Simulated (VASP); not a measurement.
# HfTa2N4 (P3m1) in VASP: further runs

The runs below take HfTa2N4 through relaxation of cell and atoms, with PBE.

All numbers are computed with VASP 6.6.1; they aren't measurements. Logs are shortened: lines on timing, memory, paths and dates and some standing lists are left out, and cuts for length are marked.

### 1 The cell of the first run

Symmetry: P3m1, No. 156, trigonal system. The conventional cell has a = 2.977 Å, b = 2.977 Å, c = 11.231 Å, α = 90.00°, β = 90.00°, γ = 120.00°. Within 2.6 Å of Hf (site symmetry 3m) lie 4 N at 1.92 to 2.03 Å and 1 Ta at 2.51 Å. Ta (site symmetry 3m) has 6 N at 2.17 to 2.23 Å and 1 Hf at 2.51 Å and 6 Ta at 2.98 Å within 3.0 Å. Within 3.0 Å of Ta (site symmetry 3m) lie 6 N at 2.17 to 2.20 Å and 6 Ta at 2.98 Å. N (site symmetry 3m) has 1 Hf at 1.92 Å and 3 Ta at 2.20 Å within 2.5 Å. Within 2.8 Å of N (site symmetry 3m) lie 3 Hf at 2.03 Å and 3 Ta at 2.23 Å and 1 N at 2.75 Å. Within 3.0 Å of N (site symmetry 3m) lie 3 Ta at 2.17 Å and 7 N at 2.75 to 2.98 Å. Within 3.0 Å of N (site symmetry 3m) lie 3 Ta at 2.17 Å and 7 N at 2.70 to 2.98 Å.

The cell was generated, and may not be a known phase.

### 2 Relaxation of cell and atoms, PBE

Contents of INCAR:

```
SYSTEM = HfTa2N4
PREC = Accurate ; ENCUT = 600
EDIFF = 1E-7 ; ISMEAR = 0
SIGMA = 0.15 ; LREAL = .False.
LASPH = .True. ; NELM = 120
ALGO = Normal ; ISIF = 3
LWAVE = .False. ; LCHARG = .False.
GGA = PE ; IBRION = 2
NSW = 36 ; EDIFFG = -0.08
GGA_COMPAT = .False. ; NELMIN = 4
```

Contents of KPOINTS:

```
Automatic mesh
0
Gamma
  5 5 1
  0 0 0
```

Contents of POSCAR:

```
HfTa2N4
1.0
    2.9771429700      0.0000000000      0.0000000000
   -1.4885714800      2.5782814400      0.0000000000
    0.0000000000      0.0000000000     11.2307424200
Hf Ta N
1 2 4
Direct
    0.3333333300      0.6666666700      0.5354834800
    0.3333333300      0.6666666700      0.7586759300
    0.0000000000      0.0000000000      0.2419965900
    0.3333333300      0.6666666700      0.3642802200
    0.0000000000      0.0000000000      0.6322386300
    0.0000000000      0.0000000000      0.8772897700
    0.3333333300      0.6666666700      0.1240344000
```

Potentials or basis: VASP PAW PBE potentials, release 64 (Hf_pv, Ta_pv, N).

The run is started by

```bash
$ cat potpaw_PBE.64/Hf_pv/POTCAR potpaw_PBE.64/Ta_pv/POTCAR potpaw_PBE.64/N/POTCAR > POTCAR
$ mpirun -np 1 vasp_std > vasp.out
```

OUTCAR:

```text
SYSTEM = HfTa2N4
   PREC = Accurate
   ENCUT = 600
   EDIFF = 1E-7
   ISMEAR = 0
   LREAL = .False.
   LASPH = .True.
   NELM = 120
   ISIF = 3
   GGA = PE
   IBRION = 2
   NSW = 36
   EDIFFG = -0.08
   NELMIN = 4

 ion  position               nearest neighbor table
   1  0.333  0.667  0.535-   4 1.92   5 2.03   5 2.03   5 2.03   2 2.51   3 3.72   3 3.72   3 3.72

   2  0.333  0.667  0.759-   6 2.17   6 2.17   6 2.17   5 2.23   5 2.23   5 2.23   1 2.51
   3  0.000  0.000  0.242-   7 2.17   7 2.17   7 2.17   4 2.20   4 2.20   4 2.20   1 3.72   1 3.72
                             1 3.72
   4  0.333  0.667  0.364-   1 1.92   3 2.20   3 2.20   3 2.20
   5  0.000  0.000  0.632-   1 2.03   1 2.03   1 2.03   2 2.23   2 2.23   2 2.23
   6  0.000  0.000  0.877-   2 2.17   2 2.17   2 2.17
   7  0.333  0.667  0.124-   3 2.17   3 2.17   3 2.17

  LATTYP: Found a hexagonal cell.
 ALAT       =     2.9771429700
 C/A-ratio  =     3.7723221670

  Lattice vectors:

 A1 = (   2.9771429700,   0.0000000000,   0.0000000000)
 A2 = (  -1.4885714800,   2.5782814400,   0.0000000000)
 A3 = (   0.0000000000,   0.0000000000,  11.2307424200)

Analysis of symmetry for initial positions (statically):
=====================================================================
 Subroutine PRICEL returns:
 Original cell was already a primitive cell.

 Routine SETGRP: Setting up the symmetry group for a
 hexagonal supercell.

 Subroutine GETGRP returns: Found  6 space group operations
 (whereof  6 operations were pure point group operations)
 out of a pool of 24 trial point group operations.

The static configuration has the point symmetry C_3v.

Analysis of symmetry for dynamics (positions and initial velocities):
=====================================================================
 Subroutine PRICEL returns:
 Original cell was already a primitive cell.

 Routine SETGRP: Setting up the symmetry group for a
 hexagonal supercell.

 Subroutine GETGRP returns: Found  6 space group operations
 (whereof  6 operations were pure point group operations)
 out of a pool of 24 trial point group operations.

The dynamic configuration has the point symmetry C_3v.

 Subroutine INISYM returns: Found  6 space group operations
 (whereof  6 operations are pure point group operations),
 and found     1 'primitive' translations

----------------------------------------------------------------------------------------

                                     Primitive cell

  volume of cell :      86.2062

  direct lattice vectors                    reciprocal lattice vectors
     2.977142970  0.000000000  0.000000000     0.335892502  0.193927626  0.000000000
    -1.488571480  2.578281440  0.000000000     0.000000000  0.387855253  0.000000000
     0.000000000  0.000000000 11.230742420     0.000000000  0.000000000  0.089041308

  length of vectors
     2.977142970  2.977142965 11.230742420     0.387855252  0.387855253  0.089041308

  position of ions in fractional coordinates (direct lattice)
     0.333333330  0.666666670  0.535483480
     0.333333330  0.666666670  0.758675930
     0.000000000  0.000000000  0.241996590
     0.333333330  0.666666670  0.364280220
     0.000000000  0.000000000  0.632238630
     0.000000000  0.000000000  0.877289770
     0.333333330  0.666666670  0.124034400

  ion indices of the primitive-cell ions
   primitive index   ion index
                 1           1
                 2           2
                 3           3
                 4           4
                 5           5
                 6           6
                 7           7

----------------------------------------------------------------------------------------

 KPOINTS: Automatic mesh

Automatic generation of k-mesh.
 Grid dimensions read from file:
 generate k-points for:    5    5    1

 Generating k-lattice:

  Cartesian coordinates                     Fractional coordinates (reciprocal lattice)
     0.067178500  0.038785525  0.000000000     0.200000000 -0.000000000  0.000000000
     0.000000000  0.077571051  0.000000000     0.000000000  0.200000000  0.000000000
     0.000000000  0.000000000  0.089041308     0.000000000  0.000000000  1.000000000

  Length of vectors
     0.077571050  0.077571051  0.089041308

  Shift w.r.t. Gamma in fractional coordinates (k-lattice)
     0.000000000  0.000000000  0.000000000

 Subroutine IBZKPT returns following result:
 ===========================================

 Found      5 irreducible k-points:

 Following reciprocal coordinates:
            Coordinates               Weight
  0.000000  0.000000  0.000000      1.000000
  0.200000  0.000000  0.000000      6.000000
  0.400000  0.000000  0.000000      6.000000
  0.200000  0.200000  0.000000      6.000000
  0.400000  0.200000  0.000000      6.000000
   k-points           NKPTS =      5   k-points in BZ     NKDIM =      5   number of bands    NBANDS=     31
   number of dos      NEDOS =    301   number of ions     NIONS =      7
   total plane-waves  NPLWV =  51840
   dimension x,y,z NGX =    24 NGY =   24 NGZ =   90
   dimension x,y,z NGXF=    48 NGYF=   48 NGZF=  180
   ions per type =               1   2   4
   NGX,Y,Z   is equivalent  to a cutoff of  13.40, 13.40, 13.32 a.u.
   NGXF,Y,Z  is equivalent  to a cutoff of  26.80, 26.80, 26.64 a.u.
 SYSTEM =  HfTa2N4
   PREC   = accura    normal or accurate (medium, high low for compatibility)
   ISTART =      0    job   : 0-new  1-cont  2-samecut
   ICHARG =      2    charge: 1-file 2-atom 10-const
   ISPIN  =      1    spin polarized calculation?
   LNONCOLLINEAR =      F non collinear calculations
   LSORBIT =      F    spin-orbit coupling
   LASPH  =      T    aspherical Exc in radial PAW
   ENCUT  =  600.0 eV  44.10 Ry    6.64 a.u.   5.95  5.95 22.43*2*pi/ulx,y,z
   NELM   =    120;   NELMIN=  4; NELMDL= -5     # of ELM steps
   EDIFF  = 0.1E-06   stopping-criterion for ELM
   LREAL  =      F    real-space projection
   EDIFFG = -.8E-01   stopping-criterion for IOM
   NSW    =     36    number of steps for IOM
   IBRION =      2    ionic relax: 0-MD 1-quasi-New 2-CG
   NFREE  =      1    steps in history (QN), initial steepest desc. (CG)
   ISIF   =      3    stress and relaxation
   ISYM   =      2    0-nonsym 1-usesym 2-fastsym
   POTIM  = 0.5000    time-step for ionic-motion
   TEBEG  =    0.0;   TEEND  =   0.0 temperature during run
   PSTRESS=    0.0 pullay stress
   NELECT =      52.0000    total number of electrons
   NUPDOWN=      -1.0000    fix difference up-down
   EMIN   =  10.00;   EMAX   =-10.00  energy-range for DOS
   EFERMI =   0.00;   METHOD = LEGACY
   ISMEAR =     0;   SIGMA  =   0.15  broadening in eV -4-tet -1-fermi 0-gaus
   EFERMI_NEDOS =   21; number of points for ismear=-14 and -15
   IALGO  =     38    algorithm
   IMIX   =      4    mixing-type and parameters
     AMIX     =   0.40;   BMIX     =  1.00
     AMIX_MAG =   1.60;   BMIX_MAG =  1.00
  volume/ion in A,a.u.               =      12.32        83.11
  Fermi-wavevector in a.u.,A,eV,Ry     =   1.383237  2.613938 26.032616  1.913343
  Thomas-Fermi vector in A             =   2.507853
   LORBIT       =      0    0 simple, 1 ext, 2 COOP (PROOUT), +10 PAW based schemes
   GGA     = PE    functional components
   LHFCALC =     F    Hartree Fock is set to
   AEXX    =    0.0000 exact exchange contribution
   IVDW    =     0    specifies the selected vdW correction
   LEPSILON=     F    determine dielectric tensor
   LRPA    =     F    only Hartree local field effects (RPA)
 conjugate gradient relaxation of ions
 non-spin polarized calculation
 Gauss-broadening in eV      SIGMA  =   0.15
  energy-cutoff  :      600.00
  volume of cell :       86.21
 maximum number of plane-waves:      2892
 NGX is ok and might be reduce to    24
   NGX = 11   NGY = 11   NGZ = 45

--------------------------------------- Ionic step        1  -------------------------------------------

 number of electron      52.0000004 magnetization

 Free energy of the ion-electron system (eV)
  ---------------------------------------------------
  ext. energy  EPLUGINS =         0.00000000
  ---------------------------------------------------
  free energy    TOTEN  =       -67.51358836 eV

  energy without entropy =      -67.47209660  energy(sigma->0) =      -67.49284248

------------------------ aborting loop because EDIFF is reached ----------------------------------------

  FORCE on cell =-STRESS in cart. coord.  units (eV):
  Direction    XX          YY          ZZ          XY          YZ          ZX
  --------------------------------------------------------------------------------------
  -------------------------------------------------------------------------------------
  Total       12.0719632     12.0719631      8.6953520      0.0000000      0.0000000      0.0000000
  in kB      224.3623622    224.3623618    161.6066657      0.0000004      0.0000000      0.0000000
  external PRESSURE =     203.4437966 kB  Pullay stress =       0.0000000 kB
[... 104 lines left out ...]
  FREE ENERGIE OF THE ION-ELECTRON SYSTEM (eV)
  ---------------------------------------------------
  free  energy   TOTEN  =       -70.8484328134 eV

  energy  without entropy=      -70.7819130699  energy(sigma->0) =      -70.81517294

[... ionic steps 4 to 10 ...]

--------------------------------------- Ionic step       11  -------------------------------------------

 number of electron      51.9999998 magnetization

------------------------ aborting loop because EDIFF is reached ----------------------------------------
[... 77 lines left out ...]
--------------------------------------- Ionic step       13  -------------------------------------------

 number of electron      51.9999999 magnetization

 Free energy of the ion-electron system (eV)
  ---------------------------------------------------
  ext. energy  EPLUGINS =         0.00000000
  ---------------------------------------------------
  free energy    TOTEN  =       -71.33435352 eV

  energy without entropy =      -71.29066414  energy(sigma->0) =      -71.31250883

 E-fermi :   4.5283     XC(G=0): -11.1614

 val. band max:        4.4456251738   @ k =   0.4000   0.2000   0.0000
 cond. band min:       4.6249984134   @ k =   0.4000   0.2000   0.0000
 fundamental gap:      0.1793732396
 Fermi energy:         4.5283413396

 k-point     1 :       0.0000    0.0000    0.0000
  band No.  band energies     occupation
      1     -30.8125      2.00000
      2     -30.6073      2.00000
      3     -30.4427      2.00000
      4     -30.4427      2.00000
      5     -30.3620      2.00000
      6     -30.3620      2.00000
[... 23 lines left out ...]
     30       7.4100      0.00000
     31       7.6074      0.00000

 k-point     2 :       0.2000    0.0000    0.0000
  band No.  band energies     occupation
      1     -30.7764      2.00000
      2     -30.6898      2.00000
      3     -30.6239      2.00000
      4     -30.5557      2.00000
      5     -30.4980      2.00000
      6     -30.4172      2.00000
[... 23 lines left out ...]
     30       6.7245      0.00000
     31       7.6801      0.00000

 k-point     3 :       0.4000    0.0000    0.0000
  band No.  band energies     occupation
      1     -31.0895      2.00000
      2     -31.0106      2.00000
      3     -30.6940      2.00000
      4     -30.5861      2.00000
      5     -30.5052      2.00000
      6     -30.4846      2.00000
[... 23 lines left out ...]
     30       7.8885      0.00000
     31       8.2398      0.00000

 k-point     4 :       0.2000    0.2000    0.0000
  band No.  band energies     occupation
      1     -30.9569      2.00000
      2     -30.8765      2.00000
      3     -30.7067      2.00000
      4     -30.6354      2.00000
      5     -30.5550      2.00000
      6     -30.4987      2.00000
[... 23 lines left out ...]
     30       7.3648      0.00000
     31       7.9655      0.00000

 k-point     5 :       0.4000    0.2000    0.0000
  band No.  band energies     occupation
      1     -31.0753      2.00000
      2     -30.9968      2.00000
      3     -30.7534      2.00000
      4     -30.6727      2.00000
      5     -30.6717      2.00000
      6     -30.4612      2.00000
[... 57 lines left out ...]
  FREE ENERGIE OF THE ION-ELECTRON SYSTEM (eV)
  ---------------------------------------------------
  free  energy   TOTEN  =       -71.3343535170 eV

  energy  without entropy=      -71.2906641405  energy(sigma->0) =      -71.31250883

 reached required accuracy - stopping structural energy minimisation
```

Wall time 4.7 min (1 thread of Intel Xeon (Emerald Rapids), shared host); peak memory 0.24 GiB.

Results:

- Free energy: -71.3344 eV
- Relaxed volume: 13.67 Å³/atom
- Relaxed cell: a = 3.081 Å, b = 3.081 Å, c = 11.638 Å, α = 90.00°, β = 90.00°, γ = 120.00°
- Space group after relaxing (to 0.1 Å): P3m1 (No. 156)
- Energy gained by relaxing: 545.8 meV/atom
- Ionic steps: 13
- Pressure after relaxing: 0.1 GPa
- Largest force after relaxing: 0.076 eV/Å
- Band gap on the k mesh: 0.18 eV

Forces on the atoms (eV/Å):
```
Hf   0.000  0.000  0.003
Ta   0.000  0.000 -0.076
Ta   0.000  0.000  0.010
N    0.000  0.000  0.040
N    0.000  0.000  0.017
N    0.000  0.000 -0.007
N    0.000  0.000  0.014
```

Stress tensor (GPa, compression positive):
```
0.21 0.00 0.00
0.00 0.21 0.00
0.00 0.00 0.00
```

Step by step:
```tsv
step	energy change (eV)	largest force (eV/Å)	pressure (GPa)	volume (Å³)
1	0.0000	10.4486	20.34	86.21
2	-1.9977	5.6541	-11.01	107.21
3	-3.3348	4.0381	-4.94	97.58
4	-3.3948	2.9526	7.04	94.83
5	-3.7212	1.2917	-0.15	96.16
6	-3.7903	0.5159	-0.50	95.87
7	-3.7903	0.5165	-0.50	95.87
8	-3.8147	0.2104	0.65	95.29
9	-3.8157	0.2049	0.96	95.15
10	-3.8184	0.2161	-0.84	95.99
11	-3.8198	0.1704	-0.19	95.68
12	-3.8207	0.1000	0.21	95.66
13	-3.8208	0.0757	0.14	95.67
```

Final structure:
```
CELL_PARAMETERS angstrom
3.08087 0.00000 0.00000
-1.54043 2.66811 0.00000
0.00000 0.00000 11.63818
ATOMIC_POSITIONS crystal
Hf 0.33333 0.66667 0.51974
Ta 0.33333 0.66667 0.78187
Ta 0.00000 0.00000 0.22966
N 0.33333 0.66667 0.34592
N 0.00000 0.00000 0.64930
N 0.00000 0.00000 0.86474
N 0.33333 0.66667 0.14277
```

Caveat: the k points lie up to 0.54 Å⁻¹ apart in the final cell; spin-orbit coupling is left out, which moves the levels of the heavy elements; the relaxation stopped at a loose force limit of 0.08 eV/Å, so its end isn't a converged minimum. A k mesh can miss the band edges.

### 3 Relaxation of cell and atoms, PBE

This run uses another cell than the first one, of 12.45 Å³/atom.

Contents of INCAR:

```
SYSTEM = HfTa2N4
ALGO = Normal
EDIFF = 1E-7
EDIFFG = -0.08
ENCUT = 600
GGA = PE
GGA_COMPAT = .False.
IBRION = 2
ISIF = 3
ISMEAR = 0
LASPH = .True.
LCHARG = .False.
LREAL = .False.
LWAVE = .False.
NELM = 120
NELMIN = 4
NSW = 36
PREC = Accurate
SIGMA = 0.15
```

Contents of KPOINTS:

```
k-points
0
Gamma
  5 5 1
  0 0 0
```

Contents of POSCAR:

```
HfTa2N4
1.0
    2.9288734700      0.0000000000      0.0000000000
   -1.4644367300      2.5364788300      0.0000000000
    0.0000000000      0.0000000000     11.7289099000
Hf Ta N
1 2 4
Direct
    0.0000000000      0.0000000000      0.5224463300
    0.0000000000      0.0000000000      0.7731968200
    0.6666666700      0.3333333300      0.2312133200
    0.0000000000      0.0000000000      0.3456200100
    0.6666666700      0.3333333300      0.6571411500
    0.6666666700      0.3333333300      0.8839270500
    0.0000000000      0.0000000000      0.1204553200
```

Potentials or basis: VASP PAW PBE potentials, release 64 (Hf_pv, Ta_pv, N).

The run is started by

```bash
$ cat potpaw_PBE.64/Hf_pv/POTCAR potpaw_PBE.64/Ta_pv/POTCAR potpaw_PBE.64/N/POTCAR > POTCAR
$ mpirun -np 1 vasp_std > vasp.out
```

Run time: 5.7 min. Hardware: 1 thread of Intel Xeon (Emerald Rapids), shared host; peak memory 0.24 GiB.

Results (log left out):

```yaml
Free_energy: -71.3203 eV
Relaxed_volume: 13.35 Å³/atom
Relaxed_cell: a = 3.080 Å, b = 3.080 Å, c = 11.370 Å, α = 90.00°, β = 90.00°, γ = 120.00°
Space_group_after_relaxing_to_0.1_Å: P3m1 (No. 156)
Energy_gained_by_relaxing: 280.5 meV/atom
Ionic_steps: 12
Pressure_after_relaxing: 0.2 GPa
Largest_force_after_relaxing: 0.079 eV/Å
Band_gap_on_the_k_mesh: 0.20 eV
```

Forces on the atoms (eV/Å):
```
Hf   0.000  0.000  0.070
Ta   0.000  0.000 -0.075
Ta   0.000  0.000 -0.048
N    0.000  0.000  0.068
N    0.000  0.000 -0.027
N    0.000  0.000 -0.067
N    0.000  0.000  0.079
```

The path:
```csv
step,energy change (eV),largest force (eV/Å),pressure (GPa),volume (Å³)
1,0.0000,6.1894,8.56,87.13
2,-1.2438,3.4893,2.21,95.14
3,-1.8932,1.8053,2.18,92.02
4,-1.8943,1.8793,2.13,92.18
5,-1.8923,1.4885,-2.81,94.75
6,-1.9564,0.3500,-0.53,93.40
7,-1.9602,0.1667,0.89,93.03
8,-1.9604,0.1745,0.61,93.10
9,-1.9625,0.1219,-0.17,93.48
10,-1.9625,0.1034,-0.10,93.45
11,-1.9633,0.0843,0.04,93.44
12,-1.9636,0.0788,0.17,93.44
```

Final structure:
```xyz
7
Lattice="3.0804 0.0000 0.0000 -1.5402 2.6677 0.0000 0.0000 0.0000 11.3705" Properties=species:S:1:pos:R:3 pbc="T T T"
Hf    0.0000    0.0000    5.9110
Ta    0.0000    0.0000    8.9638
Ta    1.5402    0.8892    2.5384
N     0.0000    0.0000    3.8886
N     1.5402    0.8892    7.4251
N     1.5402    0.8892    9.9320
N     0.0000    0.0000    1.5244
```

Levels at points of the mesh, in eV from the valence-band top:
| k point | band 23 | band 24 | band 25 | band 26 | band 27 | band 28 | band 29 | band 30 |
| --- | --- | --- | --- | --- | --- | --- | --- | --- |
| (0.00, 0.00, 0.00) | -1.96 | -1.96 | -1.71 | -0.19 | 1.59 | 1.59 | 2.78 | 3.00 |

Caveat: the k points lie up to 0.55 Å⁻¹ apart in the final cell; spin-orbit coupling is left out, which moves the levels of the heavy elements; the relaxation stopped at a loose force limit of 0.08 eV/Å, so its end isn't a converged minimum.
